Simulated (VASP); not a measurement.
Write the native input for VASP 6.6.1 that does the following.

```
Task                      : relaxation of the atoms
Functional                : PBE
Dispersion                : D3(BJ)
Potentials or basis       : VASP PAW PBE potentials, release 64 (Ga_d, Sb)
Cutoff                    : 450 eV
k mesh                    : 6 × 6 × 1
Occupations               : gaussian, width 0.05 eV
Spin                      : no spin polarisation
Dipole correction         : yes
Atoms held fixed (from 0) : [2, 0, 1, 3]
Further INCAR settings    : ALGO = Normal; EDIFF = 1e-07; NELMDL = -8; IBRION = 2; EDIFFG = -0.003; NSW = 40
```

The structure of GaSb lies in POSCAR:

```
GaSb
1.0
    4.3491655207      0.0000000000      0.0000000000
   -2.1745827604      3.7664878262      0.0000000000
    0.0000000000      0.0000000000     18.9102906451
Ga Sb
2 2
Selective dynamics
Direct
    0.3333333333      0.6666666667      0.2895923633  F F T
    1.5555555556      0.7777777778      0.4593184858  F F T
    0.6666666667      0.3333333333      0.2379656709  F F F
    1.2222222222      1.1111111111      0.4057989158  F F T
```

This cell differs from its parent crystal: layers slid over each other.

The input as run:

INCAR

```
PREC = Accurate
ENCUT = 450
EDIFF = 1E-7
ISMEAR = 0
SIGMA = 0.05
LREAL = False
LASPH = True
NELM = 120
ALGO = Normal
ISIF = 2
LWAVE = False
LCHARG = False
LDIPOL = True
IDIPOL = 3
DIPOL = 0.5 0.5 0.348
GGA = PE
IVDW = 12
IBRION = 2
NSW = 40
EDIFFG = -0.003
GGA_COMPAT = False
NELMIN = 4
NELMDL = -8
```

KPOINTS

```
regular mesh
0
Gamma
  6 6 1
```

Potentials or basis: VASP PAW PBE potentials, release 64 (Ga_d, Sb).

Command:

```sh
$ cat potpaw_PBE.64/Ga_d/POTCAR potpaw_PBE.64/Sb/POTCAR > POTCAR
$ mpirun -np 1 vasp_std > vasp.out
```

It gave:

```yaml
Energy_gained_by_relaxing: 0.8 meV/atom
Ionic_steps: 13
Band_gap_on_the_k_mesh: zero (bands 18 and 19 overlap by 0.21 eV)
Dispersion_energy_per_atom: -0.233 eV
```

Caveat: the cell differs from its parent crystal (layers slid over each other); spin-orbit coupling is left out, which moves the levels of the heavy elements.

Run time: 9.7 min on 1 thread of AMD EPYC 7R13 Processor (Zen 3) (shared host), peak memory 0.37 GiB.
